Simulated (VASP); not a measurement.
# Pb (Fm-3m) in VASP: notebook

Runs on Pb. Level: LDA. Tasks: elastic constants.

Program: VASP 6.6.1. These are calculated values, not measurements. Logs are shortened: lines on timing, memory, paths and dates and some standing lists are left out, and cuts for length are marked.

### Step 1. The cell of the first run

It takes space group Fm-3m (No. 225, cubic). The conventional cell has a = 4.825 Å, b = 4.825 Å, c = 4.825 Å, α = 90.00°, β = 90.00°, γ = 90.00°. Pb (site symmetry m-3m) has 12 Pb at 3.41 Å within 4.5 Å.

### Step 2. Elastic constants, LDA

INCAR reads:

```
SYSTEM = Pb
ALGO     = Normal         ! electronic algorithm
EDIFF    = 1E-8           ! SCF threshold, eV
ENCUT    = 600            ! plane-wave cutoff, eV
GGA      = CA             ! functional
IBRION   = 6              ! ionic algorithm
ISIF     = 3              ! what is computed and relaxed
ISMEAR   = -1             ! smearing method
LASPH    = .True.         ! aspherical terms in the spheres
LCHARG   = .False.        ! write CHGCAR
LREAL    = .False.        ! projectors in reciprocal space
LWAVE    = .False.        ! write WAVECAR
NELM     = 60             ! most SCF steps
NFREE    = 2            
NSW      = 1              ! ionic steps
POTIM    = 0.015          ! step
PREC     = Accurate       ! precision mode
SIGMA    = 0.08           ! smearing width, eV
```

KPOINTS reads:

```
k-points
0
Gamma
  20 20 20
  0 0 0
```

POSCAR reads:

```
Pb
1.0
    0.0000000000      2.4124397261      2.4124397261
    2.4124397261      0.0000000000      2.4124397261
    2.4124397261      2.4124397261      0.0000000000
Pb
1
Direct
    0.0000000000      0.0000000000      0.0000000000
```

Potentials or basis: VASP PAW LDA potentials, release 64 (Pb_d).

Launch:

```console
> cat potpaw_LDA.64/Pb_d/POTCAR > POTCAR
> mpirun -np 1 vasp_std > vasp.out
```

OUTCAR:

```text
SYSTEM = Pb
   EDIFF = 1E-8
   ENCUT = 600
   GGA = CA
   IBRION = 6
   ISIF = 3
   ISMEAR = -1
   LASPH = .True.
   LREAL = .False.
   NELM = 60
   NFREE = 2
   NSW = 1
   POTIM = 0.015
   PREC = Accurate

 ion  position               nearest neighbor table
   1  0.000  0.000  0.000-

  LATTYP: Found a face centered cubic cell.
 ALAT       =     4.8248794522

  Lattice vectors:

 A1 = (   0.0000000000,   2.4124397261,   2.4124397261)
 A2 = (   2.4124397261,   0.0000000000,   2.4124397261)
 A3 = (   2.4124397261,   2.4124397261,   0.0000000000)

Analysis of symmetry for initial positions (statically):
=====================================================================
 Subroutine PRICEL returns:
 Original cell was already a primitive cell.

 Routine SETGRP: Setting up the symmetry group for a
 face centered cubic supercell.

 Subroutine GETGRP returns: Found 48 space group operations
 (whereof 48 operations were pure point group operations)
 out of a pool of 48 trial point group operations.

The static configuration has the point symmetry O_h .

Analysis of symmetry for dynamics (positions and initial velocities):
=====================================================================
 Subroutine PRICEL returns:
 Original cell was already a primitive cell.

 Routine SETGRP: Setting up the symmetry group for a
 face centered cubic supercell.

 Subroutine GETGRP returns: Found 48 space group operations
 (whereof 48 operations were pure point group operations)
 out of a pool of 48 trial point group operations.

The dynamic configuration has the point symmetry O_h .

 Subroutine INISYM returns: Found 48 space group operations
 (whereof 48 operations are pure point group operations),
 and found     1 'primitive' translations

----------------------------------------------------------------------------------------

                                     Primitive cell

  volume of cell :      28.0801

  direct lattice vectors                    reciprocal lattice vectors
     0.000000000  2.412439726  2.412439726    -0.207259064  0.207259064  0.207259064
     2.412439726  0.000000000  2.412439726     0.207259064 -0.207259064  0.207259064
     2.412439726  2.412439726  0.000000000     0.207259064  0.207259064 -0.207259064

  length of vectors
     3.411704979  3.411704979  3.411704979     0.358983229  0.358983229  0.358983229

  position of ions in fractional coordinates (direct lattice)
     0.000000000  0.000000000  0.000000000

  ion indices of the primitive-cell ions
   primitive index   ion index
                 1           1

----------------------------------------------------------------------------------------

 KPOINTS: k-points

Automatic generation of k-mesh.
 Grid dimensions read from file:
 generate k-points for:   20   20   20

 Generating k-lattice:

  Cartesian coordinates                     Fractional coordinates (reciprocal lattice)
    -0.010362953  0.010362953  0.010362953     0.050000000  0.000000000  0.000000000
     0.010362953 -0.010362953  0.010362953     0.000000000  0.050000000  0.000000000
     0.010362953  0.010362953 -0.010362953     0.000000000  0.000000000  0.050000000

  Length of vectors
     0.017949161  0.017949161  0.017949161

[... 96 lines left out ...]
  ---------------------------------------------------
  ext. energy  EPLUGINS =         0.00000000
  ---------------------------------------------------
  free energy    TOTEN  =        -4.25253405 eV

  energy without entropy =       -4.24253200  energy(sigma->0) =       -4.24753303

------------------------ aborting loop because EDIFF is reached ----------------------------------------

  FORCE on cell =-STRESS in cart. coord.  units (eV):
  Direction    XX          YY          ZZ          XY          YZ          ZX
  --------------------------------------------------------------------------------------
  -------------------------------------------------------------------------------------
  Total        0.3705721      0.3705721      0.3705721     -0.0000000      0.0000000      0.0000000
  in kB       21.1438435     21.1438435     21.1438435     -0.0000000      0.0000000      0.0000000
  external PRESSURE =      21.1438435 kB  Pullay stress =       0.0000000 kB
[... 86 lines left out ...]
  FREE ENERGIE OF THE ION-ELECTRON SYSTEM (eV)
  ---------------------------------------------------
  free  energy   TOTEN  =        -4.2455631497 eV

  energy  without entropy=       -4.2357187714  energy(sigma->0) =       -4.24064096

[... ionic steps 4 to 12 ...]

--------------------------------------- Ionic step       13  -------------------------------------------

 number of electron      14.0000001 magnetization

------------------------ aborting loop because EDIFF is reached ----------------------------------------
[... 65 lines left out ...]
--------------------------------------- Ionic step       15  -------------------------------------------

 number of electron      14.0000001 magnetization

 Free energy of the ion-electron system (eV)
  ---------------------------------------------------
  ext. energy  EPLUGINS =         0.00000000
  ---------------------------------------------------
  free energy    TOTEN  =        -4.25253336 eV

  energy without entropy =       -4.24253130  energy(sigma->0) =       -4.24753233

 E-fermi :   7.9718     XC(G=0): -10.8273

 val. band max:        7.9647167907   @ k =   0.3500   0.1500   0.0500
 cond. band min:       7.9784632615   @ k =  -0.3000   0.3000   0.1000
 fundamental gap:      0.0137464708
 Fermi energy:         7.9717645523

 k-point     1 :       0.0000    0.0000    0.0000
  band No.  band energies     occupation
      1      -9.1689      2.00000
      2      -9.1689      2.00000
      3      -9.1689      2.00000
      4      -8.9891      2.00000
      5      -8.9891      2.00000
      6      -4.4055      2.00000
      7      15.8761      0.00000
      8      15.8761      0.00000
      9      15.8761      0.00000
     10      17.7675      0.00000
     11      20.3651      0.00000
[... 309 lines left out ...]
 k-point    24 :      -0.3500    0.0500    0.0000
  band No.  band energies     occupation
      1      -9.2031      2.00000
      2      -9.1414      2.00000
      3      -9.1365      2.00000
      4      -8.8817      2.00000
      5      -8.8564      2.00000
      6      -1.6169      2.00000
      7       5.4763      2.00000
      8      13.3139      0.00000
      9      14.3807      0.00000
     10      17.2919      0.00000
     11      18.6386      0.00000

 [... further k-points ...]

------------------------ aborting loop because EDIFF is reached ----------------------------------------

  FORCE on cell =-STRESS in cart. coord.  units (eV):
  Direction    XX          YY          ZZ          XY          YZ          ZX
  --------------------------------------------------------------------------------------
  -------------------------------------------------------------------------------------
  Total        0.3705481      0.3705481      0.3705481     -0.0000000      0.0000000      0.0000000
  in kB       21.1424726     21.1424726     21.1424726     -0.0000000      0.0000000      0.0000000
  external PRESSURE =      21.1424726 kB  Pullay stress =       0.0000000 kB
[... 16 lines left out ...]
  FREE ENERGIE OF THE ION-ELECTRON SYSTEM (eV)
  ---------------------------------------------------
  free  energy   TOTEN  =        -4.2525333580 eV

  energy  without entropy=       -4.2425313037  energy(sigma->0) =       -4.24753233

 INTERNAL STRAIN TENSORS FROM STRAINED CELLS
 ============================================

 INTERNAL STRAIN TENSOR FOR ION    1 for displacements in x,y,z  (eV/Angst):
          X           Y           Z          XY          YZ          ZX
  --------------------------------------------------------------------------------
  x     0.00000     0.00000     0.00000     0.00000    -0.00000    -0.00000
  y     0.00000     0.00000    -0.00000     0.00000     0.00000     0.00000
  z    -0.00000     0.00000     0.00000     0.00000    -0.00000     0.00000

 INTERNAL STRAIN TENSORS FROM DISPLACED ATOMS
 ============================================

 INTERNAL STRAIN TENSOR FOR ION    1 for displacements in x,y,z  (eV/Angst):
          X           Y           Z          XY          YZ          ZX
  --------------------------------------------------------------------------------
  x     0.00000     0.00000     0.00000     0.00000     0.00000     0.00000
  y     0.00000     0.00000     0.00000     0.00000     0.00000     0.00000
  z     0.00000     0.00000     0.00000     0.00000     0.00000     0.00000

 Eigenvectors and eigenvalues of the dynamical matrix
 ----------------------------------------------------

   1 f  =    0.000000 THz     0.000000 2PiTHz    0.000000 cm-1     0.000000 meV
             X         Y         Z           dx          dy          dz
      0.000000  0.000000  0.000000     0.707107   -0.707107    0.000000

   2 f  =    0.000000 THz     0.000000 2PiTHz    0.000000 cm-1     0.000000 meV
             X         Y         Z           dx          dy          dz
      0.000000  0.000000  0.000000    -0.707107   -0.707107    0.000000

   3 f  =    0.000000 THz     0.000000 2PiTHz    0.000000 cm-1     0.000000 meV
             X         Y         Z           dx          dy          dz
      0.000000  0.000000  0.000000     0.000000    0.000000    1.000000

--------------------------------------------------------------------------------------------------------

 ELASTIC MODULI CONTR FROM IONIC RELAXATION (kBar)
 Direction    XX          YY          ZZ          XY          YZ          ZX
 --------------------------------------------------------------------------------
 XX           0.0000      0.0000      0.0000      0.0000      0.0000      0.0000
 YY           0.0000      0.0000      0.0000      0.0000      0.0000      0.0000
 ZZ           0.0000      0.0000      0.0000      0.0000      0.0000      0.0000
 XY           0.0000      0.0000      0.0000      0.0000      0.0000      0.0000
 YZ           0.0000      0.0000      0.0000      0.0000      0.0000      0.0000
 ZX           0.0000      0.0000      0.0000      0.0000      0.0000      0.0000
 --------------------------------------------------------------------------------

 TOTAL ELASTIC MODULI (kBar)
 Direction    XX          YY          ZZ          XY          YZ          ZX
 --------------------------------------------------------------------------------
 XX         678.1324    568.7517    568.7517      0.0000      0.0000     -0.0000
 YY         568.7517    678.1324    568.7517      0.0000      0.0000     -0.0000
 ZZ         568.7517    568.7517    678.1324      0.0000     -0.0000     -0.0000
 XY           0.0000      0.0000      0.0000    216.5217      0.0000      0.0000
 YZ           0.0000      0.0000     -0.0000      0.0000    216.5217      0.0000
 ZX          -0.0000     -0.0000     -0.0000      0.0000      0.0000    216.5217
 --------------------------------------------------------------------------------
```

Wall time 33 min (1 thread of Intel Xeon 6975P-C (Granite Rapids), shared host); peak memory 1.3 GiB.

What came out:

```yaml
Elastic_constants_C11_C12_C44: 70, 59, 22 GPa
Voigt_bulk_modulus: 63 GPa
```

Elastic tensor in Voigt notation (GPa, in the Cartesian axes of the cell as first typed):
```
70 59 59  0  0  0
59 70 59  0  0  0
59 59 70  0  0  0
 0  0  0 22  0  0
 0  0  0  0 22  0
 0  0  0  0  0 22
```

Clamped-ion elastic tensor (GPa):
```
70 59 59  0  0  0
59 70 59  0  0  0
59 59 70  0  0  0
 0  0  0 22  0  0
 0  0  0  0 22  0
 0  0  0  0  0 22
```

Note on the elastic constants: the cell is under a pressure of 2.1 GPa, the mean of the first three numbers on the first "in kB" line of OUTCAR. VASP's IBRION = 6 tables leave the pressure out of the nine constants of the upper-left block (C11, C12, …, C33). This is a convention, and it matters only for a stressed cell: the moduli and the test of stability need the slopes of stress against strain, which include it. So 2.1 GPa was added to those nine, and the others, such as C44, are unchanged. That makes C11 70 GPa in place of 68, and the Voigt bulk modulus 63 GPa in place of 61. The table in the OUTCAR excerpt is as VASP printed it.

Caveat: the cell is under stress, which shifts elastic constants; spin-orbit coupling is left out, which moves the levels of the heavy elements.

### Step 3. Elastic constants, LDA

This run uses another cell than the first one, of 28.54 Å³/atom.

INCAR reads:

```
SYSTEM = Pb
  ALGO = Normal
  EDIFF = 1E-8
  ENCUT = 600
  IBRION = 6
  ISIF = 3
  ISMEAR = -1
  LASPH = .TRUE.
  LCHARG = .FALSE.
  LREAL = .FALSE.
  LWAVE = .FALSE.
  NBANDS = 13
  NELM = 60
  NFREE = 2
  NSW = 1
  POTIM = 0.015
  PREC = Accurate
  SIGMA = 0.08
```

KPOINTS reads:

```
k-points
0
G
  20 20 20
  0 0 0
```

POSCAR reads:

```
Pb
1.0
    0.0000000000      2.4255740397      2.4255740397
    2.4255740397      0.0000000000      2.4255740397
    2.4255740397      2.4255740397      0.0000000000
Pb
1
Direct
    0.0000000000      0.0000000000      0.0000000000
```

Potentials or basis: VASP PAW LDA potentials, release 64 (Pb_d).

Launch:

```console
> cat potpaw_LDA.64/Pb_d/POTCAR > POTCAR
> mpirun -np 1 vasp_std > vasp.out
```

Run time: 1.9 h. Hardware: 1 thread of Intel Xeon 8259CL, shared host; peak memory 1.4 GiB.

The run converged. Its results:

* Elastic constants C11, C12, C44: 65, 55, 21 GPa
* Voigt bulk modulus: 58 GPa

Elastic tensor in Voigt notation (GPa, in the Cartesian axes of the cell as first typed):
```
65 55 55  0  0  0
55 65 55  0  0  0
55 55 65  0  0  0
 0  0  0 21  0  0
 0  0  0  0 21  0
 0  0  0  0  0 21
```

Clamped-ion elastic tensor (GPa):
```
65 55 55  0  0  0
55 65 55  0  0  0
55 55 65  0  0  0
 0  0  0 21  0  0
 0  0  0  0 21  0
 0  0  0  0  0 21
```

Note on the elastic constants: here the cell is under a pressure of 1.1 GPa, so 1.1 GPa was added to the nine constants of the upper-left block (C11, C12, …, C33). That makes C11 65 GPa in place of 64, and the Voigt bulk modulus 58 GPa in place of 57.

Caveat: the cell is under stress, which shifts elastic constants; spin-orbit coupling is left out, which moves the levels of the heavy elements.
